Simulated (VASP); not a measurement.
Set up this calculation in VASP 6.6.1, as the native input.

* Task: single point
* Functional: PBE
* Potentials or basis: VASP PAW PBE potentials, release 64 (Ba_sv, S)
* Cutoff: 500 eV
* k mesh: 8 × 8 × 8
* Occupations: gaussian, width 0.02 eV
* Spin: no spin polarisation
* Dipole correction: no
* Further INCAR settings: ALGO = Normal; EDIFF = 1e-06; NBANDS = 15

The structure of BaS lies in POSCAR:

```
BaS
1.0
    0.0000000000      3.2146969974      3.2146969974
    3.2146969974      0.0000000000      3.2146969974
    3.2146969974      3.2146969974      0.0000000000
Ba S
1 1
Direct
    0.0000000000      0.0000000000      0.0000000000
    0.5000000000      0.5000000000      0.5000000000
```

The input as run:

INCAR

```
PREC = Accurate
ENCUT = 500
EDIFF = 1E-6
ISMEAR = 0
SIGMA = 0.02
LREAL = F
LASPH = T
NELM = 120
ALGO = Normal
ISIF = 2
LWAVE = F
LCHARG = T
GGA = PE
LELF = T
LVHAR = T
NBANDS = 15
GGA_COMPAT = F
```

KPOINTS

```
regular mesh
0
Gamma
  8 8 8
```

Potentials or basis: VASP PAW PBE potentials, release 64 (Ba_sv, S).

The run is started by

```sh
$ cat potpaw_PBE.64/Ba_sv/POTCAR potpaw_PBE.64/S/POTCAR > POTCAR
$ mpirun -np 1 vasp_std > vasp.out
```

Results of the run:

```yaml
Pressure: 0.5 GPa
Band_gap_on_the_k_mesh: 2.14 eV (least direct gap 2.29 eV)
```

Caveat: spin-orbit coupling is left out, which moves the levels of the heavy elements.

Wall time 45 s on 1 thread of Intel Xeon 8259CL (shared host), peak memory 0.21 GiB.
